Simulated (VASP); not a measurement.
## Cd2S5: single point with PBE

Crystal: Cd2S5.

```
Cd S
1.0
     8.33619    0.00000    0.00000
    -4.16810    7.21936    0.00000
     0.00000    0.00000    4.23896
Cd S
2 5
Direct
  0.33333 0.66667 0.00000
  0.66667 0.33333 0.00000
  0.00000 0.00000 0.00000
  0.50000 0.00000 0.00000
  0.00000 0.50000 0.00000
  0.50000 0.50000 0.00000
  0.00000 0.00000 0.50000
```

The cell was generated, and may not be a known phase.

| Item | Value |
| --- | --- |
| Program | VASP 6.6.1 |
| Task | single point |
| Functional | PBE |
| Potentials or basis | VASP PAW PBE potentials, release 64 (Cd, S) |
| Cutoff | 500 eV |
| k mesh | 3 × 3 × 3 |
| Occupations | gaussian, width 0.2 eV |
| Spin | no spin polarisation |
| Dipole correction | no |
| Further INCAR settings | ALGO = Normal; EDIFF = 1e-06; NBANDS = 36 |

The pressure is 0.1 GPa and the band gap on the k mesh is zero (bands 27 and 28 overlap by 0.23 eV).

Stress tensor (GPa, compression positive):
```
 0.25  0.00  0.00
 0.00  0.25  0.00
 0.00  0.00 -0.14
```

Levels at points of the mesh, in eV from the Fermi level:
| k point | band 24 | band 25 | band 26 | band 27 | band 28 | band 29 |
| --- | --- | --- | --- | --- | --- | --- |
| (0.00, 0.00, 0.00) | 0.04 | 0.04 | 0.14 | 0.14 | 0.96 | 1.87 |

Wall time 94 s on 1 thread of Intel(R) Xeon(R) Processor (Emerald Rapids), with other jobs on the host, peak memory 0.35 GiB.

Caveat: the k points lie up to 0.49 Å⁻¹ apart; semilocal functionals underestimate gaps, and a narrow one can read as zero.
